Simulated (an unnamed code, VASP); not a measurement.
**One calculation of SiC, two programs**

Contents of INCAR:

```
PREC = Accurate
ENCUT = 520
EDIFF = 1E-6
ISMEAR = -1
SIGMA = 0.02
LREAL = False
LASPH = True
NELM = 100
ALGO = Normal
ISIF = 2
LWAVE = False
LCHARG = False
LDIPOL = True
IDIPOL = 3
DIPOL = 0.5 0.5 0.500
GGA = PE
NBANDS = 16
```

The input KPOINTS:

```
Automatic mesh
0
Gamma
  8 5 1
```

POSCAR

```
SiC
1.0
    3.0919181390      0.0000000000      0.0000000000
    0.0000000000      5.0742764844      0.0000000000
    0.0000000000      0.0000000000     16.8926000000
Si C
2 2
Direct
    0.7500000000      0.5620818710      0.4735813350
    0.2500000000      0.0620818710      0.5264186650
    0.7500000000      0.9379181290      0.4735813350
    0.2500000000      0.4379181290      0.5264186650
```

Input for the unnamed code:

```yaml
crystal:
  lattice:
    - [3.091918139, 0.0, 0.0]
    - [0.0, 5.0742764844, 0.0]
    - [0.0, 0.0, 16.8926]
  atoms:
    - { symbol: Si, position: [0.75, 0.562081871, 0.473581335] }
    - { symbol: C, position: [0.75, 0.937918129, 0.473581335] }
    - { symbol: Si, position: [0.25, 0.062081871, 0.526418665] }
    - { symbol: C, position: [0.25, 0.437918129, 0.526418665] }
kpoints:
  mp_grid: { grid: [8, 5, 1] }
scf:
  occupations: { method: fermi_dirac, width: 0.02 }
hamiltonian:
  xc: pbe
  pseudopotentials: { kind: all_electron, lapw: { basis_error: 0.001 } }
output:
  forces: true
  stress: true
  eigenvalues: true
  populations: true
  dos: { projected: true, de: 0.2, e_range: [-14, 8] }
efield:
  axis: 3
  amplitude: 0
  dipole_correction: true
```

Alike in both runs: task single point; functional PBE; k mesh 8 × 5 × 1; occupations fermi-dirac, width 0.02 eV; no spin polarisation.

```csv
,VASP,unnamed code
version,VASP 6.6.1,unnamed code
potentials or method,"VASP PAW PBE potentials, release 64 (Si, C), cutoff 520 eV","all-electron LAPW, scalar-relativistic"
```

VASP gave:

| Item | Value |
| --- | --- |
| gap on the k mesh at the Fermi level (eV) | 0.90 |
| rms of the force components (eV/Å) | 1.767 |

Estimate the unnamed code's values.

gap on the k mesh at the Fermi level (eV): 0.91; rms of the force components (eV/Å): 1.768.

The unnamed code ran all-electron here, and VASP with PAW potentials.

Time and hardware:

- unnamed code: 31 s of wall time on 1 thread of an Intel Xeon 6975P-C (Granite Rapids), started by `dft run input.yaml --threads 1 --pin off --max-ram 3584MiB --backend cpu --events-out ev --progress --plain --runs-dir out`.

Each run was timed once on a shared host, so it is rough. A run may also have computed things that aren't shown. The unnamed code was a development build. These times show the scale of the cost.
